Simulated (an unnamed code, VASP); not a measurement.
**Mo3P3H in VASP and in the unnamed code**

Contents of INCAR:

```
PREC = Accurate
ENCUT = 400
EDIFF = 1E-6
ISMEAR = 0
SIGMA = 0.1
LREAL = F
LASPH = T
NELM = 120
ALGO = Normal
ISIF = 2
LWAVE = F
LCHARG = F
LDIPOL = T
IDIPOL = 3
DIPOL = 0.5 0.5 0.486
GGA = PS
NBANDS = 38
GGA_COMPAT = F
NELMDL = -8
```

The input KPOINTS:

```
Automatic mesh
0
Gamma
  9 9 1
```

The input POSCAR:

```
Mo3P3H
1.0
    3.1741350969      0.0000000000      0.0000000000
    0.0000000000      3.2062346803      0.0000000000
    0.0000000000      0.0000000000     25.4789215952
Mo P H
3 3 1
Direct
    0.0000000000      0.5000000000      0.3336090960
    0.0000000000      0.0000000000      0.4425886174
    0.0000000000      0.5000000000      0.5501261364
    0.5000000000      0.0000000000      0.3699356032
    0.5000000000      0.5000000000      0.4792943049
    0.5000000000      0.0000000000      0.5907329554
    0.5000000000      0.0000000000      0.6351948239
```

Input for the unnamed code:

```yaml
crystal:
  lattice:
    - [3.1741350969, 0.0, 0.0]
    - [0.0, 3.2062346803, 0.0]
    - [0.0, 0.0, 25.4789215952]
  atoms:
    - { symbol: Mo, position: [0.0, 0.5, 0.333609096] }
    - { symbol: P, position: [0.5, 0.0, 0.3699356032] }
    - { symbol: Mo, position: [0.0, 0.0, 0.4425886174] }
    - { symbol: P, position: [0.5, 0.5, 0.4792943049] }
    - { symbol: Mo, position: [0.0, 0.5, 0.5501261364] }
    - { symbol: P, position: [0.5, 0.0, 0.5907329554] }
    - { symbol: H, position: [0.5, 0.0, 0.6351948239] }
basis:
  ecutwfc: 420
kpoints:
  mp_grid: { grid: [9, 9, 1] }
hamiltonian:
  xc: pbesol
scf:
  occupations: { method: gaussian, width: 0.1 }
output:
  forces: true
  stress: true
  eigenvalues: true
  write_density: true
  write_potential: true
  elf: true
  volumetric_format: npy
efield:
  axis: 3
  dipole_correction: true
  ramp_width: 0.04
```

Alike in both runs: task single point; functional PBEsol; k mesh 9 × 9 × 1; occupations gaussian, width 0.1 eV; no spin polarisation.

|  | VASP | unnamed code |
| --- | --- | --- |
| version | VASP 6.6.1 | unnamed code |
| potentials or method | VASP PAW PBE potentials, release 64 (Mo_sv, P, H) | scalar-relativistic, plane waves, PAW |
| plane-wave cutoff (eV) | 400 | 420 |
| valence electrons in the cell | 58 | 58 |

|  | VASP | unnamed code | unnamed code less VASP |
| --- | --- | --- | --- |
| gap on the k mesh at the Fermi level (eV) | none | none | - |
| rms of the force components (eV/Å) | 3.677 | 3.743 | +0.0665 |

VASP's potentials were made for PBE, not for PBEsol. A gap of «none» marks a metal or a gap that the smearing closes. The unnamed code's warnings: xc potential rough in thin density.

How long it took:

|  | VASP | unnamed code |
| --- | --- | --- |
| wall time | not given | 4.7 s |
| run on | 1 core | 2 threads |
| processor | AMD EPYC 7R43 (Zen 3) | AMD EPYC 9R45 (Zen 5) |
| launch command | `mpirun -np 1 vasp_std > vasp.out` | `dft run input.yaml --threads 2 --pin off --max-ram 5120MiB --backend cpu --events-out ev --progress --plain --runs-dir out` |

Each run was timed once on a host shared with other jobs, which can slow it. A time includes anything else that the run computed. The unnamed code was a development build.
